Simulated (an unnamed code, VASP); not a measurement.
**One calculation of Sb, two programs**

```
Sb
1.0
     3.38805    0.00000    0.00000
     0.00000    3.38805    0.00000
     0.00000    0.00000   27.97860
Sb
6
Direct
  0.25000 0.25000 0.28593
  0.75000 0.75000 0.37156
  0.25000 0.25000 0.45719
  0.75000 0.75000 0.54281
  0.25000 0.25000 0.62844
  0.75000 0.75000 0.71407
```

Alike in both runs: task single point; functional PBE; k mesh 10 × 10 × 1; occupations fermi-dirac, width 0.05 eV; no spin polarisation.

|  | VASP | unnamed code |
| --- | --- | --- |
| version | VASP 6.6.1 | unnamed code |
| potentials or method | VASP PAW PBE potentials, release 64 (Sb), cutoff 520 eV | all-electron LAPW, scalar-relativistic |

```tsv
	VASP	unnamed code	unnamed code less VASP
rms of the force components (eV/Å)	0.140	0.137	-0.0025
```

Atom by atom the forces differ by 0.004 eV/Å (rms over components). The unnamed code ran all-electron here, and VASP with PAW potentials.

Neither program's run includes spin-orbit coupling.

How long it took:

|  | VASP | unnamed code |
| --- | --- | --- |
| wall time | not given | 44 s |
| run on | 1 core | 2 threads |
| processor | Intel Xeon 6975P-C (Granite Rapids) | Intel Xeon Platinum 8488C (Sapphire Rapids) |
| launch command | `mpirun -np 1 vasp_std > vasp.out` | `dft run input.yaml --threads 2 --pin off --max-ram 4096MiB --backend cpu --events-out ev --progress --plain --runs-dir out` |

Each run was timed once on a shared host, so it is rough. A time includes anything else that the run computed. The unnamed code was a development build. These times show the scale of the cost.
